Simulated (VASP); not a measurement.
Wanted: the native input for a VASP 6.6.1 run.

```
Task                   : relaxation of shape and atoms at fixed volume
Functional             : PBE
Potentials or basis    : VASP PAW PBE potentials, release 64 (Cd, Se)
Cutoff                 : 500 eV
k mesh                 : 9 × 9 × 6
Occupations            : gaussian, width 0.02 eV
Spin                   : no spin polarisation
Dipole correction      : no
Further INCAR settings : ALGO = Normal; EDIFF = 1e-07; IBRION = 2; EDIFFG = -0.01; NSW = 50; ISIF = 4
```

The structure of CdSe lies in POSCAR:

```
CdSe
1.0
    4.3384128452      0.0000000000      0.0000000000
   -2.1692064226      3.7571757360      0.0000000000
    0.0000000000      0.0000000000      7.0824681403
Cd Se
2 2
Direct
    0.3333333333      0.6666666667      0.0046383358
    0.6666666667      0.3333333333      0.5046383358
    0.3333333333      0.6666666667      0.3803616642
    0.6666666667      0.3333333333      0.8803616642
```

One way to write it, as run:

INCAR

```
SYSTEM = CdSe
PREC = Accurate
ENCUT = 500
EDIFF = 1E-7
ISMEAR = 0
SIGMA = 0.02
LREAL = .False.
LASPH = .True.
NELM = 120
ALGO = Normal
ISIF = 4
LWAVE = .False.
LCHARG = .False.
GGA = PE
IBRION = 2
NSW = 50
EDIFFG = -0.01
GGA_COMPAT = .False.
NELMIN = 4
```

KPOINTS

```
regular mesh
0
Gamma
  9 9 6
  0 0 0
```

Potentials or basis: VASP PAW PBE potentials, release 64 (Cd, Se).

The run is started by

```console
$ cat potpaw_PBE.64/Cd/POTCAR potpaw_PBE.64/Se/POTCAR > POTCAR
$ mpirun -np 1 vasp_std > vasp.out
```

It gave:

- Pressure after relaxing: 1.7 GPa
- Largest force after relaxing: 0.004 eV/Å
- Band gap on the k mesh: 0.61 eV

Caveat: the relaxation stopped at its first step, so nothing moved; semilocal functionals underestimate gaps, and a narrow one can read as zero.

It took 2.8 min on 1 thread of Oxide Virtual Turin-like Processor, on a shared host, peak memory 0.25 GiB.
